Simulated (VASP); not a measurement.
InO: single point with PBEsol

System: InO, a slab with vacuum.

```
In O
1.0
     3.45361    0.00000    0.00000
    -1.72681    2.99092    0.00000
     0.00000    0.00000   15.87710
In O
2 2
Direct
  0.66667 0.33333 0.59002
  0.66667 0.33333 0.40998
  0.00000 0.00000 0.63987
  0.00000 0.00000 0.36013
```

* Program: VASP 6.6.1
* Task: single point
* Functional: PBEsol
* Potentials or basis: VASP PAW PBE potentials, release 64 (In_d, O)
* Cutoff: 520 eV
* k mesh: 12 × 12 × 4
* Occupations: gaussian, width 0.03 eV
* Spin: no spin polarisation

```json
{"Largest force": "0.247 eV/Å", "Band gap on the k mesh": "0.32 eV (least direct gap 1.05 eV)"}
```

Forces in eV/Å, atoms in the order of the input:
```
In   0.000  0.000  0.036
In   0.000  0.000 -0.036
O    0.000  0.000 -0.247
O    0.000  0.000  0.247
```

Levels at points of the mesh, in eV from the valence-band top:
| k point | band 17 | band 18 | band 19 | band 20 | band 21 | band 22 |
| --- | --- | --- | --- | --- | --- | --- |
| (0.00, 0.00, 0.00) | -1.69 | -1.69 | -0.73 | 0.32 | 3.21 | 6.26 |
| (0.50, 0.00, 0.00) | -2.52 | -1.97 | -0.23 | 2.27 | 4.08 | 5.30 |
| (0.00, 0.00, 0.50) | -1.69 | -1.69 | -0.73 | 0.32 | 3.21 | 6.04 |
| (0.50, 0.00, 0.50) | -2.52 | -1.97 | -0.23 | 2.27 | 4.08 | 5.30 |

Run time: 4.5 min on 1 thread of AMD EPYC 7R13 Processor (Zen 3) (shared host), peak memory 0.39 GiB.

Caveat: there is no dipole correction, which matters where the two faces differ; the PAW data sets were made with another functional, which shifts forces and pressure a little; spin-orbit coupling is left out, which moves the levels of the heavy elements.
